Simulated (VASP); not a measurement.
**Y: single point with LDA**

Crystal: Y.

```
Y
1.0
    -0.78568    2.16062    2.16062
     2.16062   -0.78568    2.16062
     2.16062    2.16062   -0.78568
Y
1
Direct
  0.00000 0.00000 0.00000
```

This cell differs from its parent crystal: ratio of the length along [111] to the lengths across it x 0.6, volume and fractional coordinates fixed.

```
Program             : VASP 6.6.1
Task                : single point
Functional          : LDA
Potentials or basis : VASP PAW LDA potentials, release 64 (Y_sv)
Cutoff              : 520 eV
k mesh              : 18 × 18 × 18
Occupations         : gaussian, width 0.15 eV
Spin                : no spin polarisation
```

```
Pressure               : 0.2 GPa
Band gap on the k mesh : zero (an odd number of electrons rules out a gap without spin polarisation)
```

Stress tensor (GPa, compression positive):
```
0.22 2.44 2.44
2.44 0.22 2.44
2.44 2.44 0.22
```

Levels at points of the mesh, in eV from the Fermi level:
| k point | band 1 | band 2 | band 3 | band 4 | band 5 | band 6 | band 7 | band 8 | band 9 | band 10 |
| --- | --- | --- | --- | --- | --- | --- | --- | --- | --- | --- |
| (0.00, 0.00, 0.00) | -42.49 | -22.17 | -22.17 | -22.06 | -4.62 | -0.56 | -0.56 | 5.50 | 5.50 | 5.62 |
| (0.50, 0.00, 0.00) | -42.39 | -23.11 | -22.09 | -22.02 | -1.82 | 0.04 | 0.37 | 3.19 | 3.49 | 5.71 |
| (0.50, 0.50, 0.00) | -42.29 | -23.05 | -22.87 | -21.99 | -2.10 | -0.10 | 3.43 | 3.78 | 4.02 | 5.19 |
| (0.50, 0.50, 0.50) | -42.20 | -23.02 | -22.74 | -22.74 | -1.46 | -0.23 | -0.23 | 5.28 | 7.58 | 7.65 |

Wall time 66 s on 1 thread of Intel(R) Xeon(R) Platinum 8488C (Sapphire Rapids), with other jobs on the host, peak memory 0.33 GiB.
